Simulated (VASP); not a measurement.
Set up this calculation in VASP 6.6.1, as the native input.

* Task: single point
* Functional: PBE
* Potentials or basis: VASP PAW PBE potentials, release 64 (Li_sv)
* Cutoff: 520 eV
* k mesh: 2 × 2 × 2
* Occupations: fermi-dirac, width 0.16 eV
* Spin: no spin polarisation
* Dipole correction: no
* Further INCAR settings: LREAL = Auto; ALGO = Normal; EDIFF = 1e-07; NBANDS = 38

The structure of Li lies in POSCAR:

```
Li
1.0
    7.2053150000      0.0000000000      0.0000000000
    0.0000000000      7.2053150000      0.0000000000
    0.0000000000      0.0000000000      7.2053150000
Li
16
Direct
    0.8103046154      0.1365242186      0.5947415207
   -0.0339055267     -0.1844332968      0.7763713314
    0.2914653974      0.5385607708     -0.6681040315
    0.0739731712      0.1559820771      0.2878985860
    0.2259165630      0.2398646000     -0.0253424035
    0.5117749883      0.4577731855     -0.4484467369
    0.3592348149     -0.0273964428      0.6497703431
    0.6706299447      0.7113360068      0.5175346255
    0.0263971804      0.6138385345      0.1195367586
    0.2096230352      0.8522181195      0.4071855290
   -0.2045712089     -0.0679637184      1.1720931007
    0.7600778037      1.3010257012      0.9445527364
    1.0497389774      0.5054879627     -0.3640229469
    1.3585110436      0.6137830199     -0.1557877761
    0.4969387182      0.7463379464      1.1424621963
    0.5699265056      1.2838161829      1.2565446479
```

One way to write it, as run:

INCAR

```
SYSTEM = Li
PREC     = Accurate       ! precision mode
ENCUT    = 520            ! plane-wave cutoff, eV
EDIFF    = 1E-7           ! SCF threshold, eV
ISMEAR   = -1             ! smearing method
SIGMA    = 0.16           ! smearing width, eV
LREAL    = Auto         
LASPH    = .TRUE.         ! aspherical terms in the spheres
NELM     = 80             ! most SCF steps
ALGO     = Normal         ! electronic algorithm
ISIF     = 2              ! what is computed and relaxed
LWAVE    = .FALSE.        ! write WAVECAR
LCHARG   = .FALSE.        ! write CHGCAR
GGA      = PE             ! functional
NBANDS   = 38             ! bands
```

KPOINTS

```
Automatic mesh
0
G
  2 2 2
  0 0 0
```

Potentials or basis: VASP PAW PBE potentials, release 64 (Li_sv).

The run is started by

```sh
$ cat potpaw_PBE.64/Li_sv/POTCAR > POTCAR
$ mpirun -np 1 vasp_std > vasp.out
```

Results of the run:

- Largest force: 1.310 eV/Å
- Band gap on the k mesh: zero (bands 24 and 25 overlap by 0.69 eV)

Caveat: the k points lie up to 0.44 Å⁻¹ apart, too coarse for converged energies and pressures of a metal; the atoms stand as in a frame of molecular dynamics; forces of over 1 eV/Å act on the atoms, so gaps and moduli don't describe the material at rest.

Wall time 5.5 min on 1 thread of Intel Xeon 8481C, on a shared host, peak memory 0.38 GiB.
